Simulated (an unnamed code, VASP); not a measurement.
## Two plane-wave programs on Na

File INCAR:

```
ALGO = Fast
EDIFF = 1E-6
ENCUT = 520
GGA = PS
ISIF = 2
ISMEAR = 0
LASPH = True
LCHARG = False
LREAL = False
LWAVE = False
NBANDS = 14
NELM = 60
PREC = Accurate
SIGMA = 0.15
```

KPOINTS

```
k-points
0
Gamma
  12 12 10
```

Contents of POSCAR:

```
Na
1.0
    0.0000000000     -3.7580792051      0.0000000000
   -3.7580792051      0.0000000000      0.0000000000
    0.0000000000      0.0000000000     -5.2675445391
Na
2
Direct
    0.5000000000      0.5000000000      0.5000000000
    0.0000000000      0.0000000000      0.0000000000
```

Input for the unnamed code:

```yaml
crystal:
  lattice:
    - [0.0, -3.7580792051, 0.0]
    - [-3.7580792051, 0.0, 0.0]
    - [0.0, 0.0, -5.2675445391]
  atoms:
    - { symbol: Na, position: [0.5, 0.5, 0.5] }
    - { symbol: Na, position: [0.0, 0.0, 0.0] }
basis:
  ecutwfc: 520.0
kpoints:
  mp_grid: { grid: [12, 12, 10] }
hamiltonian:
  xc: pbesol
scf:
  occupations: { method: gaussian, width: 0.15 }
output:
  forces: true
  stress: true
  eigenvalues: true
```

Change from the starting cell: mode 4 frozen in at +0.000 Å, equal normal strain along x, y and z +0.0083.

Alike in both runs: task single point; functional PBEsol; k mesh 12 × 12 × 10; occupations gaussian, width 0.15 eV; no spin polarisation.

|  | VASP | unnamed code |
| --- | --- | --- |
| version | VASP 6.6.1 | unnamed code |
| potentials or method | VASP PAW PBE potentials, release 64 (Na_pv) | scalar-relativistic, plane waves, PAW |
| plane-wave cutoff (eV) | 520 | 520 |
| valence electrons in the cell | 14 | 18 |

```csv
,VASP,unnamed code,unnamed code less VASP
gap on the k mesh at the Fermi level (eV),none,none,-
pressure (GPa),-0.2,-0.2,+0.02
```

VASP's potentials were made for PBE, not for PBEsol. A gap of «none» marks a metal or a gap that the smearing closes. The functional is the same, so the differences come from potentials, cutoffs and numerics. VASP's potentials hold 14 valence electrons a cell and the unnamed code's 18, so a difference there can come from the potentials and not from the codes.

How long it took:

|  | unnamed code | VASP |
| --- | --- | --- |
| wall time | 9.1 s | not given |
| run on | 1 thread | 1 core |
| processor | Arm Neoverse V1 | Intel Xeon 8259CL |
| launch command | `dft run input.yaml --threads 1 --pin off --max-ram 2048MiB --backend cpu --events-out ev --progress --plain --runs-dir out` | `mpirun -np 1 vasp_std > vasp.out` |

Each run was timed once on a shared host, so it is rough. A time includes anything else that the run computed. The unnamed code was a development build.
